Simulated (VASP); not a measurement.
Write the native input for VASP 6.6.1 that does the following.

| Quantity | Value |
| --- | --- |
| Task | single point |
| Functional | PBE |
| Potentials or basis | VASP PAW PBE potentials, release 64 (In_d, Sb) |
| Cutoff | 500 eV |
| k mesh | 12 × 12 × 12 |
| Occupations | gaussian, width 0.1 eV |
| Spin | no spin polarisation |
| Dipole correction | no |
| Further INCAR settings | ALGO = Normal; EDIFF = 1e-06; NBANDS = 16 |

The structure of InSb lies in POSCAR:

```
InSb
1.0
    0.0000000000      3.3175969551      3.3175969551
    3.3175969551      0.0000000000      3.3175969551
    3.3175969551      3.3175969551      0.0000000000
In Sb
1 1
Direct
    0.0000000000      0.0000000000      0.0000000000
    0.2500000000      0.2500000000      0.2500000000
```

One way to write it, as run:

INCAR

```
SYSTEM = InSb
  ALGO = Normal
  EDIFF = 1E-6
  ENCUT = 500
  GGA = PE
  GGA_COMPAT = .False.
  ISIF = 2
  ISMEAR = 0
  LASPH = .True.
  LCHARG = .True.
  LELF = .True.
  LREAL = .False.
  LVHAR = .True.
  LWAVE = .False.
  NBANDS = 16
  NELM = 120
  PREC = Accurate
  SIGMA = 0.1
```

KPOINTS

```
k-points
0
Gamma
  12 12 12
  0 0 0
```

Potentials or basis: VASP PAW PBE potentials, release 64 (In_d, Sb).

The run is started by

```bash
$ cat potpaw_PBE.64/In_d/POTCAR potpaw_PBE.64/Sb/POTCAR > POTCAR
$ mpirun -np 1 vasp_std > vasp.out
```

It gave:

```
Pressure               : 0.0 GPa
Band gap on the k mesh : zero (filled and empty bands touch)
```

Caveat: semilocal functionals underestimate gaps, and a narrow one can read as zero; spin-orbit coupling is left out, which moves the levels of the heavy elements.

It took 86 s on 1 thread of Intel(R) Xeon(R) Processor (Emerald Rapids) (shared host), peak memory 0.25 GiB.
